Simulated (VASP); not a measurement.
# Cd2SO (P4/mmm) in VASP: a series of runs, part 2 of 2

VASP 6.6.1. The steps go on from the part before.

## 4. Relaxation of cell and atoms, PBE

This run uses another cell than the first one, of 17.33 Å³/atom.

File INCAR:

```
SYSTEM = Cd2SO
PREC     = Accurate       ! precision mode
ENCUT    = 600            ! plane-wave cutoff, eV
EDIFF    = 1E-7           ! SCF threshold, eV
ISMEAR   = 0              ! smearing method
SIGMA    = 0.15           ! smearing width, eV
LREAL    = .FALSE.        ! projectors in reciprocal space
LASPH    = .TRUE.         ! aspherical terms in the spheres
NELM     = 120            ! most SCF steps
ALGO     = Normal         ! electronic algorithm
ISIF     = 3              ! what is computed and relaxed
LWAVE    = .FALSE.        ! write WAVECAR
LCHARG   = .FALSE.        ! write CHGCAR
GGA      = PE             ! functional
IBRION   = 2              ! ionic algorithm
NSW      = 36             ! ionic steps
EDIFFG   = -0.08          ! ionic threshold
GGA_COMPAT= .FALSE.      
NELMIN   = 4
```

File KPOINTS:

```
Automatic mesh
0
G
  5 5 2
  0 0 0
```

File POSCAR:

```
Cd2SO
1.0
    3.0280732200      0.0000000000      0.0000000000
    0.0000000000      3.0280732200      0.0000000000
    0.0000000000      0.0000000000      7.5597409300
Cd S O
2 1 1
Direct
    0.5000000000      0.5000000000      0.2300000000
    0.5000000000      0.5000000000      0.7700000000
    0.0000000000      0.0000000000      0.5000000000
    0.0000000000      0.0000000000      0.0000000000
```

Run with:

```console
$ cat potpaw_PBE.64/Cd/POTCAR potpaw_PBE.64/S/POTCAR potpaw_PBE.64/O/POTCAR > POTCAR
$ mpirun -np 1 vasp_std > vasp.out
```

Wall time 2 min (1 thread of Intel Xeon 8481C, shared host); peak memory 0.2 GiB.

It converged, with:

```yaml
Free_energy: -11.4190 eV
Relaxed_volume: 16.27 Å³/atom
Relaxed_cell: a = 3.140 Å, b = 3.140 Å, c = 6.602 Å, α = 90.00°, β = 90.00°, γ = 90.00°
Space_group_after_relaxing_to_0.1_Å: P4/mmm (No. 123)
Energy_gained_by_relaxing: 197.5 meV/atom
Ionic_steps: 6
Pressure_after_relaxing: 0.0 GPa
Band_gap_on_the_k_mesh: zero (bands 18 and 19 overlap by 0.57 eV)
```

Stress tensor (GPa, compression positive):
```
-0.01  0.00  0.00
 0.00 -0.01  0.00
 0.00  0.00  0.13
```

Step by step:
| step | energy change (eV) | largest force (eV/Å) | pressure (GPa) | volume (Å³) |
| --- | --- | --- | --- | --- |
| 1 | 0.0000 | 1.4956 | -3.83 | 69.32 |
| 2 | -0.6991 | 0.6934 | 0.09 | 64.97 |
| 3 | -0.7693 | 0.2257 | 2.55 | 63.36 |
| 4 | -0.7696 | 0.1539 | 2.92 | 63.15 |
| 5 | -0.7876 | 0.0532 | -0.88 | 65.78 |
| 6 | -0.7901 | 0.0012 | 0.04 | 65.08 |

Final structure:
```
CELL_PARAMETERS angstrom
3.13968 0.00000 0.00000
0.00000 3.13968 0.00000
0.00000 0.00000 6.60244
ATOMIC_POSITIONS crystal
Cd 0.50000 0.50000 0.21489
Cd 0.50000 0.50000 0.78511
S 0.00000 0.00000 0.50000
O 0.00000 0.00000 0.00000
```

Levels at points of the mesh, in eV from the Fermi level:
| k point | band 15 | band 16 | band 17 | band 18 | band 19 | band 20 | band 21 | band 22 |
| --- | --- | --- | --- | --- | --- | --- | --- | --- |
| (0.00, 0.00, 0.00) | -2.25 | -2.09 | -2.09 | -0.34 | -0.34 | 3.55 | 3.99 | 6.90 |
| (0.00, 0.00, 0.50) | -1.99 | -1.99 | -0.46 | -0.46 | -0.39 | 1.14 | 6.31 | 6.90 |

Caveat: the k points lie up to 0.48 Å⁻¹ apart in the final cell, too coarse for converged energies and pressures of a metal; semilocal functionals underestimate gaps, and a narrow one can read as zero.

## 5. Single point, PBE

This run uses another cell than the first one, of 16.29 Å³/atom.

File INCAR:

```
SYSTEM = Cd2SO
  PREC = Accurate
  ENCUT = 600
  EDIFF = 1E-6
  ISMEAR = 0
  SIGMA = 0.15
  LREAL = .FALSE.
  LASPH = .TRUE.
  NELM = 120
  ALGO = Normal
  ISIF = 2
  LWAVE = .FALSE.
  LCHARG = .TRUE.
  GGA = PE
  LELF = .TRUE.
  LVHAR = .TRUE.
  NBANDS = 26
  GGA_COMPAT = .FALSE.
```

File KPOINTS:

```
Automatic mesh
0
G
  4 4 2
  0 0 0
```

File POSCAR:

```
Cd2SO
1.0
    3.1043980600      0.0000000000      0.0000000000
    0.0000000000      3.1043980600      0.0000000000
    0.0000000000      0.0000000000      6.7616682197
Cd S O
2 1 1
Direct
    0.5000000000      0.5000000000      0.2917675658
    0.5000000000      0.5000000000      0.7082324342
    0.0000000000      0.0000000000      0.0000000000
    0.0000000000      0.0000000000      0.5000000000
```

Potentials or basis: VASP PAW PBE potentials, release 64 (Cd, S, O).

Run with:

```console
$ cat potpaw_PBE.64/Cd/POTCAR potpaw_PBE.64/S/POTCAR potpaw_PBE.64/O/POTCAR > POTCAR
$ mpirun -np 1 vasp_std > vasp.out
```

OUTCAR:

```text
SYSTEM = Cd2SO
   PREC = Accurate
   ENCUT = 600
   EDIFF = 1E-6
   ISMEAR = 0
   LREAL = .FALSE.
   LASPH = .TRUE.
   NELM = 120
   ISIF = 2
   GGA = PE

 ion  position               nearest neighbor table
   1  0.500  0.500  0.292-   4 2.61   4 2.61   4 2.61   4 2.61   2 2.82   3 2.95   3 2.95   3 2.95
                             3 2.95
   2  0.500  0.500  0.708-   4 2.61   4 2.61   4 2.61   4 2.61   1 2.82   3 2.95   3 2.95   3 2.95
                             3 2.95
   3  0.000  0.000  0.000-   1 2.95   2 2.95   1 2.95   2 2.95   1 2.95   2 2.95   1 2.95   2 2.95

   4  0.000  0.000  0.500-   1 2.61   2 2.61   1 2.61   2 2.61   1 2.61   2 2.61   1 2.61   2 2.61

  LATTYP: Found a simple tetragonal cell.
 ALAT       =     3.1043980600
 C/A-ratio  =     2.1780931727

  Lattice vectors:

 A1 = (   3.1043980600,   0.0000000000,   0.0000000000)
 A2 = (   0.0000000000,   3.1043980600,   0.0000000000)
 A3 = (   0.0000000000,   0.0000000000,   6.7616682197)

Analysis of symmetry for initial positions (statically):
=====================================================================
 Subroutine PRICEL returns:
 Original cell was already a primitive cell.

 Routine SETGRP: Setting up the symmetry group for a
 simple tetragonal supercell.

 Subroutine GETGRP returns: Found 16 space group operations
 (whereof 16 operations were pure point group operations)
 out of a pool of 16 trial point group operations.

The static configuration has the point symmetry D_4h.

Analysis of symmetry for dynamics (positions and initial velocities):
=====================================================================
 Subroutine PRICEL returns:
 Original cell was already a primitive cell.

 Routine SETGRP: Setting up the symmetry group for a
 simple tetragonal supercell.

 Subroutine GETGRP returns: Found 16 space group operations
 (whereof 16 operations were pure point group operations)
 out of a pool of 16 trial point group operations.

The dynamic configuration has the point symmetry D_4h.

 Subroutine INISYM returns: Found 16 space group operations
 (whereof 16 operations are pure point group operations),
 and found     1 'primitive' translations

----------------------------------------------------------------------------------------

                                     Primitive cell

  volume of cell :      65.1641

  direct lattice vectors                    reciprocal lattice vectors
     3.104398060  0.000000000  0.000000000     0.322123639  0.000000000  0.000000000
     0.000000000  3.104398060  0.000000000     0.000000000  0.322123639  0.000000000
     0.000000000  0.000000000  6.761668220     0.000000000  0.000000000  0.147892497

  length of vectors
     3.104398060  3.104398060  6.761668220     0.322123639  0.322123639  0.147892497

  position of ions in fractional coordinates (direct lattice)
     0.500000000  0.500000000  0.291767566
     0.500000000  0.500000000  0.708232434
     0.000000000  0.000000000  0.000000000
     0.000000000  0.000000000  0.500000000

  ion indices of the primitive-cell ions
   primitive index   ion index
                 1           1
                 2           2
                 3           3
                 4           4

[... 25 lines left out ...]

 Following reciprocal coordinates:
            Coordinates               Weight
  0.000000  0.000000  0.000000      1.000000
  0.250000  0.000000  0.000000      4.000000
  0.500000  0.000000  0.000000      2.000000
  0.250000  0.250000  0.000000      4.000000
  0.500000  0.250000  0.000000      4.000000
  0.500000  0.500000  0.000000      1.000000
  0.000000  0.000000  0.500000      1.000000
  0.250000  0.000000  0.500000      4.000000
  0.500000  0.000000  0.500000      2.000000
  0.250000  0.250000  0.500000      4.000000
  0.500000  0.250000  0.500000      4.000000
  0.500000  0.500000  0.500000      1.000000
   k-points           NKPTS =     12   k-points in BZ     NKDIM =     12   number of bands    NBANDS=     26
   number of dos      NEDOS =    301   number of ions     NIONS =      4
   total plane-waves  NPLWV =  42336
   dimension x,y,z NGX =    28 NGY =   28 NGZ =   54
   dimension x,y,z NGXF=    56 NGYF=   56 NGZF=  108
   ions per type =               2   1   1
   NGX,Y,Z   is equivalent  to a cutoff of  14.99, 14.99, 13.28 a.u.
   NGXF,Y,Z  is equivalent  to a cutoff of  29.99, 29.99, 26.55 a.u.
 SYSTEM =  Cd2SO
   PREC   = accura    normal or accurate (medium, high low for compatibility)
   ISTART =      0    job   : 0-new  1-cont  2-samecut
   ICHARG =      2    charge: 1-file 2-atom 10-const
   ISPIN  =      1    spin polarized calculation?
   LNONCOLLINEAR =      F non collinear calculations
   LSORBIT =      F    spin-orbit coupling
   LASPH  =      T    aspherical Exc in radial PAW
   ENCUT  =  600.0 eV  44.10 Ry    6.64 a.u.   6.20  6.20 13.50*2*pi/ulx,y,z
   NELM   =    120;   NELMIN=  2; NELMDL= -5     # of ELM steps
   EDIFF  = 0.1E-05   stopping-criterion for ELM
   LREAL  =      F    real-space projection
   EDIFFG = 0.1E-04   stopping-criterion for IOM
   NSW    =      0    number of steps for IOM
   IBRION =     -1    ionic relax: 0-MD 1-quasi-New 2-CG
   NFREE  =      0    steps in history (QN), initial steepest desc. (CG)
   ISIF   =      2    stress and relaxation
   ISYM   =      2    0-nonsym 1-usesym 2-fastsym
   POTIM  = 0.5000    time-step for ionic-motion
   TEBEG  =    0.0;   TEEND  =   0.0 temperature during run
   PSTRESS=    0.0 pullay stress
   NELECT =      36.0000    total number of electrons
   NUPDOWN=      -1.0000    fix difference up-down
   EMIN   =  10.00;   EMAX   =-10.00  energy-range for DOS
   EFERMI =   0.00;   METHOD = LEGACY
   ISMEAR =     0;   SIGMA  =   0.15  broadening in eV -4-tet -1-fermi 0-gaus
   EFERMI_NEDOS =   21; number of points for ismear=-14 and -15
   IALGO  =     38    algorithm
   IMIX   =      4    mixing-type and parameters
     AMIX     =   0.40;   BMIX     =  1.00
     AMIX_MAG =   1.60;   BMIX_MAG =  1.00
  volume/ion in A,a.u.               =      16.29       109.94
  Fermi-wavevector in a.u.,A,eV,Ry     =   1.343299  2.538468 24.551072  1.804453
  Thomas-Fermi vector in A             =   2.471384
   LORBIT       =      0    0 simple, 1 ext, 2 COOP (PROOUT), +10 PAW based schemes
   GGA     = PE    functional components
   LHFCALC =     F    Hartree Fock is set to
   AEXX    =    0.0000 exact exchange contribution
   IVDW    =     0    specifies the selected vdW correction
   LEPSILON=     F    determine dielectric tensor
   LRPA    =     F    only Hartree local field effects (RPA)
 non-spin polarized calculation
 Gauss-broadening in eV      SIGMA  =   0.15
  energy-cutoff  :      600.00
  volume of cell :       65.16
 maximum number of plane-waves:      2216
 NGX is ok and might be reduce to    28
   NGX = 13   NGY = 13   NGZ = 27

 number of electron      36.0000008 magnetization

 Free energy of the ion-electron system (eV)
  ---------------------------------------------------
  ext. energy  EPLUGINS =         0.00000000
  ---------------------------------------------------
  free energy    TOTEN  =       -11.35990481 eV

  energy without entropy =      -11.33446997  energy(sigma->0) =      -11.34718739

 E-fermi :   4.0534     XC(G=0): -11.2102

 val. band max:        4.0501086637   @ k =   0.2500   0.0000   0.5000
 cond. band min:       4.0591941900   @ k =   0.2500   0.0000   0.0000
 fundamental gap:      0.0090855263
 Fermi energy:         4.0534484227

 k-point     1 :       0.0000    0.0000    0.0000
  band No.  band energies     occupation
      1     -13.6379      2.00000
      2      -9.9371      2.00000
      3      -5.3615      2.00000
      4      -5.3406      2.00000
      5      -5.2380      2.00000
      6      -5.0683      2.00000
[... 337 lines left out ...]
     25      11.1434      0.00000
     26      13.5842      0.00000

------------------------ aborting loop because EDIFF is reached ----------------------------------------

  FORCE on cell =-STRESS in cart. coord.  units (eV):
  Direction    XX          YY          ZZ          XY          YZ          ZX
  --------------------------------------------------------------------------------------
  -------------------------------------------------------------------------------------
  Total        0.1387501      0.1387501      0.3963309      0.0000000      0.0000000      0.0000000
  in kB        3.4114205      3.4114205      9.7445057      0.0000000      0.0000000      0.0000000
  external PRESSURE =       5.5224489 kB  Pullay stress =       0.0000000 kB

 VOLUME and BASIS-vectors are now :
 -----------------------------------------------------------------------------
  energy-cutoff  :      600.00
  volume of cell :       65.16
      direct lattice vectors                 reciprocal lattice vectors
     3.104398060  0.000000000  0.000000000     0.322123639  0.000000000  0.000000000
     0.000000000  3.104398060  0.000000000     0.000000000  0.322123639  0.000000000
     0.000000000  0.000000000  6.761668220     0.000000000  0.000000000  0.147892497

 POSITION                                       TOTAL-FORCE (eV/Angst)
 -----------------------------------------------------------------------------------
      1.55220      1.55220      1.97284         0.000000      0.000000     -0.005912
      1.55220      1.55220      4.78883        -0.000000      0.000000      0.005912
      0.00000      0.00000      0.00000         0.000000     -0.000000      0.000000
      0.00000      0.00000      3.38083         0.000000     -0.000000      0.000000
 -----------------------------------------------------------------------------------
    total drift:                                0.000000      0.000000     -0.000000

  FREE ENERGIE OF THE ION-ELECTRON SYSTEM (eV)
  ---------------------------------------------------
  free  energy   TOTEN  =       -11.3599048091 eV

  energy  without entropy=      -11.3344699655  energy(sigma->0) =      -11.34718739
```

stdout:

```text
POSCAR found type information on POSCAR CdS O
 POSCAR found :  3 types and       4 ions
 scaLAPACK will be used
 LDA part: xc-table for (Slater+PW92), standard interpolation
 POSCAR, INCAR and KPOINTS ok, starting setup
 FFT: planning ... GRIDC
 FFT: planning ... GRID_SOFT
 FFT: planning ... GRID
 WAVECAR not read
 entering main loop
```

It took 28 s on 1 thread of Intel Xeon 8481C, shared host; peak memory 0.2 GiB.

What came out:

```yaml
Free_energy: -11.3599 eV
Pressure: 0.6 GPa
Largest_force: 0.006 eV/Å
Band_gap_on_the_k_mesh: zero (bands 18 and 19 overlap by 0.72 eV)
```

Forces in eV/Å, atoms in the order of the input:
```
Cd   0.000  0.000 -0.006
Cd   0.000  0.000  0.006
S    0.000  0.000  0.000
O    0.000  0.000  0.000
```

Levels at points of the mesh, in eV from the Fermi level:
```
           k point  band 15  band 16  band 17  band 18  band 19  band 20  band 21  band 22
(0.00, 0.00, 0.00)    -2.45    -2.03    -2.03    -0.25    -0.25     3.66     3.85     7.03
(0.50, 0.00, 0.00)    -4.71    -1.57    -1.35    -0.67     0.38     2.16     3.13     6.86
(0.50, 0.50, 0.00)    -2.69    -2.69    -2.16    -1.31     0.35     2.48     2.48     2.66
(0.00, 0.00, 0.50)    -1.95    -1.95    -0.47    -0.34    -0.34     1.06     6.45     7.03
(0.50, 0.00, 0.50)    -3.41    -3.32    -1.57     0.38     0.48     2.56     4.59     4.62
(0.50, 0.50, 0.50)    -3.71    -3.71    -1.93    -1.64     0.85     1.14     3.74     3.74
```

Caveat: the k points lie up to 0.51 Å⁻¹ apart, too coarse for converged energies and pressures of a metal; semilocal functionals underestimate gaps, and a narrow one can read as zero.

## 6. Overview

| task | cell | k mesh | gap on the mesh (eV) | pressure (GPa) | relaxed volume (Å³/atom) | largest force (eV/Å) |
| --- | --- | --- | --- | --- | --- | --- |
| single point | a = 3.138, b = 3.138, c = 6.584 Å, 4 atoms, atomic positions A | 5 × 5 × 2 | none | 0.4 | - | 0.02 |
| relaxation of cell and atoms | relaxed from a = 3.648, b = 3.648, c = 4.908 Å, 4 atoms, atomic positions B | 4 × 4 × 3 | 0.19 | -0.1 | 17.46 | - |
| relaxation of cell and atoms | relaxed from a = 3.028, b = 3.028, c = 7.560 Å, 4 atoms, atomic positions C | 5 × 5 × 2 | none | 0.0 | 16.27 | - |
| single point | a = 3.104, b = 3.104, c = 6.762 Å, 4 atoms, atomic positions D | 4 × 4 × 2 | none | 0.6 | - | 0.01 |

Alike in all rows: level PBE; potentials or basis VASP PAW PBE potentials, release 64 (Cd, S, O); no spin polarisation; cutoff (eV) 600; smearing gaussian 0.15 eV.

Caveats: all runs use coarse meshes; semilocal functionals underestimate gaps, and a narrow one can read as zero.

Absolute energies hang on the potentials; compare differences alone.

The gap in the log of VASP goes by the Fermi energy; the results here count the filled bands.